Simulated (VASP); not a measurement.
A run of VASP 6.6.1 is set up as follows.

Contents of INCAR:

```
SYSTEM = Te
  PREC = Accurate
  ENCUT = 520
  EDIFF = 1E-6
  ISMEAR = -1
  SIGMA = 0.1
  LREAL = .FALSE.
  LASPH = .TRUE.
  NELM = 100
  ALGO = Normal
  ISIF = 2
  LWAVE = .FALSE.
  LCHARG = .FALSE.
  GGA = RE
  NBANDS = 13
```

Contents of KPOINTS:

```
Automatic mesh
0
G
  10 10 8
  0 0 0
```

POSCAR

```
Te
1.0
    4.0555386161      0.0000000000      0.0000000000
   -2.0277693080      3.5121994676      0.0000000000
    0.0000000000      0.0000000000      4.3495378873
Te
2
Direct
    0.3333333333      0.6666666667      0.2500000000
    0.6666666667      0.3333333333      0.7500000000
```

Potentials or basis: VASP PAW PBE potentials, release 64 (Te).

The run is started by

```console
$ cat potpaw_PBE.64/Te/POTCAR > POTCAR
$ mpirun -np 1 vasp_std > vasp.out
```

Task: What does it give for the pressure?

Result: 1.9 GPa.

Task: Predict the band gap on the k mesh.

Result: Zero (bands 6 and 7 overlap by 1.89 eV).

Stress tensor (GPa, compression positive):
```
1.57 0.00 0.00
0.00 1.57 0.00
0.00 0.00 2.42
```

Caveat: the PAW data sets were made with another functional, which shifts forces and pressure a little; spin-orbit coupling is left out, which moves the levels of the heavy elements.

Run time: the revPBE single point behind this (2 atoms in its input) took 14 s of wall time on one MPI rank of Intel Xeon 6975P-C (Granite Rapids). The host was shared with other jobs, which can slow a run.
